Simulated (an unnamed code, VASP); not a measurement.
InRu2: VASP beside the unnamed code

```
In Ru
1.0
     2.85412    0.00000    0.00000
     0.00000    2.85412    0.00000
     0.00000    0.00000    6.41035
In Ru
1 2
Direct
  0.00000 0.00000 0.00000
  0.50000 0.50000 0.32670
  0.50000 0.50000 0.67330
```

Change from the starting cell: species swapped into the FeSi2 type (P4/mmm, No. 123).

Alike in both runs: task single point; functional PBE; k mesh 6 × 6 × 4; occupations gaussian, width 0.1 eV; collinear spin.

|  | VASP | unnamed code |
| --- | --- | --- |
| version | VASP 6.6.1 | unnamed code |
| potentials or method | VASP PAW PBE potentials, release 64 (In_d, Ru_pv) | scalar-relativistic, plane waves, PAW |
| plane-wave cutoff (eV) | 500 | 420 |
| valence electrons in the cell | 41 | 45 |

|  | VASP | unnamed code | unnamed code less VASP |
| --- | --- | --- | --- |
| gap on the k mesh at the Fermi level (eV) | none | none | - |
| pressure (GPa) | 0.3 | 0.1 | -0.22 |
| traceless stress, the component that is largest in VASP (GPa) | 0.86 | 0.25 | -0.611 |
| rms of the force components (eV/Å) | 0.059 | 0.001 | -0.0579 |
| net moment per atom (μB) | 0.00 | 0.00 | -0.001 |

Atom by atom the forces differ by 0.060 eV/Å (rms over components). A gap of «none» marks a metal or a gap that the smearing closes. With one functional, cell and mesh, what is left measures potentials, basis and numerics. VASP's potentials hold 41 valence electrons a cell and the unnamed code's 45, so a difference there can come from the potentials and not from the codes. The unnamed code's warnings: seeded moment not kept.

The k mesh is coarse, so the values compare programs but aren't converged.

How long it took:

- unnamed code: 5 s of wall time on 1 thread of an Intel Xeon Platinum 8581C (Emerald Rapids), started by `dft run input.yaml --threads 1 --pin off --max-ram 2560MiB --backend cpu --events-out ev --progress --plain --runs-dir out`.

Each run was timed once on a shared host, so it is rough. A time includes anything else that the run computed. The unnamed code was a development build.
